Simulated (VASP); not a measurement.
# Cr (Fd-3m) in VASP: further runs, part 2 of 2

VASP 6.6.1.

## 3. Single point, PBE (volume scaled by 0.92)

Contents of INCAR:

```
  PREC = Accurate
  ENCUT = 520
  EDIFF = 1E-6
  ISMEAR = -1
  SIGMA = 0.1
  LREAL = False
  LASPH = True
  NELM = 60
  ALGO = Normal
  ISIF = 2
  LWAVE = False
  LCHARG = False
  GGA = PE
  NBANDS = 19
```

Contents of KPOINTS:

```
regular mesh
0
Gamma
  12 12 12
```

Contents of POSCAR:

```
Cr
1.0
    0.0000000000      2.4800122290      2.4800122290
    2.4800122290      0.0000000000      2.4800122290
    2.4800122290      2.4800122290      0.0000000000
Cr
2
Direct
    0.1250000000      0.1250000000      0.1250000000
    0.8750000000      0.8750000000      0.8750000000
```

Potentials or basis: VASP PAW PBE potentials, release 64 (Cr_pv).

On the command line:

```bash
> cat potpaw_PBE.64/Cr_pv/POTCAR > POTCAR
> mpirun -np 1 vasp_std > vasp.out
```

Wall time 32 s (1 thread of Intel Xeon Platinum 8259CL at 2.50GHz (Skylake/Cascade Lake), shared host); peak memory 0.18 GiB.

It converged, with:

```yaml
Free_energy: -14.7022 eV
Pressure: 10.5 GPa
Band_gap_on_the_k_mesh: zero (band 12 reaches 7.45 eV, above the bottom of band 13 at 6.86 eV)
```

Levels at points of the mesh, in eV from the Fermi level:
```tsv
k point	band 10	band 11	band 12	band 13	band 14	band 15
(0.00, 0.00, 0.00)	-1.17	-1.17	-1.17	1.13	1.13	1.13
(0.50, 0.00, 0.00)	-1.68	-1.23	-1.23	0.05	1.97	1.97
(0.50, 0.50, 0.00)	-1.13	0.06	0.06	0.75	0.75	3.25
```

Caveat: the run has no spin polarisation. Spin polarisation is off, so any magnetic state and its effect on volume and gap are missing.

## 4. Single point, PBE (volume scaled by 0.96)

Contents of INCAR:

```
SYSTEM = Cr
  PREC = Accurate
  ENCUT = 520
  EDIFF = 1E-6
  ISMEAR = -1
  SIGMA = 0.1
  LREAL = .FALSE.
  LASPH = .TRUE.
  NELM = 60
  ALGO = Normal
  ISIF = 2
  LWAVE = .FALSE.
  LCHARG = .FALSE.
  GGA = PE
  NBANDS = 19
```

Contents of KPOINTS:

```
regular mesh
0
G
  12 12 12
  0 0 0
```

Contents of POSCAR:

```
Cr
1.0
    0.0000000000      2.5154457624      2.5154457624
    2.5154457624      0.0000000000      2.5154457624
    2.5154457624      2.5154457624      0.0000000000
Cr
2
Direct
    0.1250000000      0.1250000000      0.1250000000
    0.8750000000      0.8750000000      0.8750000000
```

Potentials or basis: VASP PAW PBE potentials, release 64 (Cr_pv).

On the command line:

```bash
> cat potpaw_PBE.64/Cr_pv/POTCAR > POTCAR
> mpirun -np 1 vasp_std > vasp.out
```

OUTCAR:

```text
SYSTEM = Cr
   PREC = Accurate
   ENCUT = 520
   EDIFF = 1E-6
   ISMEAR = -1
   LREAL = .FALSE.
   LASPH = .TRUE.
   NELM = 60
   ISIF = 2
   GGA = PE

 ion  position               nearest neighbor table
   1  0.125  0.125  0.125-   2 2.18   2 2.18   2 2.18   2 2.18
   2  0.875  0.875  0.875-   1 2.18   1 2.18   1 2.18   1 2.18

  LATTYP: Found a face centered cubic cell.
 ALAT       =     5.0308915248

  Lattice vectors:

 A1 = (   0.0000000000,   2.5154457624,   2.5154457624)
 A2 = (   2.5154457624,   0.0000000000,   2.5154457624)
 A3 = (   2.5154457624,   2.5154457624,   0.0000000000)

Analysis of symmetry for initial positions (statically):
=====================================================================
 Subroutine PRICEL returns:
 Original cell was already a primitive cell.

 Routine SETGRP: Setting up the symmetry group for a
 face centered cubic supercell.

 Subroutine GETGRP returns: Found 48 space group operations
 (whereof 12 operations were pure point group operations)
 out of a pool of 48 trial point group operations.

The static configuration has the point symmetry D_3d.
[... 153 lines left out ...]

 Free energy of the ion-electron system (eV)
  ---------------------------------------------------
  ext. energy  EPLUGINS =         0.00000000
  ---------------------------------------------------
  free energy    TOTEN  =       -14.76548949 eV

  energy without entropy =      -14.63629407  energy(sigma->0) =      -14.70089178

 E-fermi :   6.6794     XC(G=0): -11.5153

 val. band max:        6.6792506375   @ k =   0.4167   0.1667   0.0000
 cond. band min:       6.6798254901   @ k =  -0.4167   0.0833   0.0000
 fundamental gap:      0.0005748527
 Fermi energy:         6.6794002917

 k-point     1 :       0.0000    0.0000    0.0000
  band No.  band energies     occupation
      1     -36.0121      2.00000
      2     -36.0121      2.00000
      3     -36.0121      2.00000
      4     -35.1287      2.00000
      5     -35.1287      2.00000
      6     -35.1287      2.00000
[... 505 lines left out ...]
      6     -34.9434      2.00000
[... 11 lines left out ...]
     18      10.8894      0.00000
     19      15.0876      0.00000

 [... further k-points ...]
[... 5 lines left out ...]
  --------------------------------------------------------------------------------------
  -------------------------------------------------------------------------------------
  Total        0.9639940      0.9639940      0.9639940     -0.0000000      0.0000000     -0.0000000
  in kB       48.5187972     48.5187972     48.5187972     -0.0000000      0.0000000     -0.0000000
  external PRESSURE =      48.5187972 kB  Pullay stress =       0.0000000 kB

 VOLUME and BASIS-vectors are now :
 -----------------------------------------------------------------------------
  energy-cutoff  :      520.00
  volume of cell :       31.83
      direct lattice vectors                 reciprocal lattice vectors
     0.000000000  2.515445762  2.515445762    -0.198771926  0.198771926  0.198771926
     2.515445762  0.000000000  2.515445762     0.198771926 -0.198771926  0.198771926
     2.515445762  2.515445762  0.000000000     0.198771926  0.198771926 -0.198771926

 POSITION                                       TOTAL-FORCE (eV/Angst)
 -----------------------------------------------------------------------------------
      0.62886      0.62886      0.62886         0.000000     -0.000000      0.000000
      4.40203      4.40203      4.40203        -0.000000      0.000000     -0.000000
 -----------------------------------------------------------------------------------
    total drift:                                0.000000     -0.000000     -0.000000

  FREE ENERGIE OF THE ION-ELECTRON SYSTEM (eV)
  ---------------------------------------------------
  free  energy   TOTEN  =       -14.7654894914 eV

  energy  without entropy=      -14.6362940749  energy(sigma->0) =      -14.70089178
```

stdout:

```text
POSCAR found type information on POSCAR Cr
 POSCAR found :  1 types and       2 ions
 scaLAPACK will be used
 LDA part: xc-table for (Slater+PW92), standard interpolation
 POSCAR, INCAR and KPOINTS ok, starting setup
 FFT: planning ... GRIDC
 FFT: planning ... GRID_SOFT
 FFT: planning ... GRID
 WAVECAR not read
 entering main loop
```

Run time: 32 s. Hardware: 1 thread of Intel Xeon Platinum 8259CL at 2.50GHz (Skylake/Cascade Lake), shared host; peak memory 0.18 GiB.

What came out:

- Free energy: -14.7655 eV
- Pressure: 4.9 GPa
- Band gap on the k mesh: zero (band 12 reaches 6.95 eV, above the bottom of band 13 at 6.41 eV)

Caveat: the run has no spin polarisation. Spin polarisation is off, so any magnetic state and its effect on volume and gap are missing.

## 5. Summary

| cell | gap on the mesh (eV) | pressure (GPa) |
| --- | --- | --- |
| a = 3.456 Å, angles 60.0°, 2 atoms | none | 17.4 |
| a = 3.507 Å, angles 60.0°, 2 atoms | none | 10.5 |
| a = 3.557 Å, angles 60.0°, 2 atoms | none | 4.9 |

Alike in all rows: task single point; level PBE; potentials or basis VASP PAW PBE potentials, release 64 (Cr_pv); no spin polarisation; k mesh 12 × 12 × 12; cutoff (eV) 520; smearing fermi-dirac 0.1 eV.

Caveats: the run has no spin polarisation.

Total energies depend on the potentials used, so only differences within one code and one set of settings carry meaning.
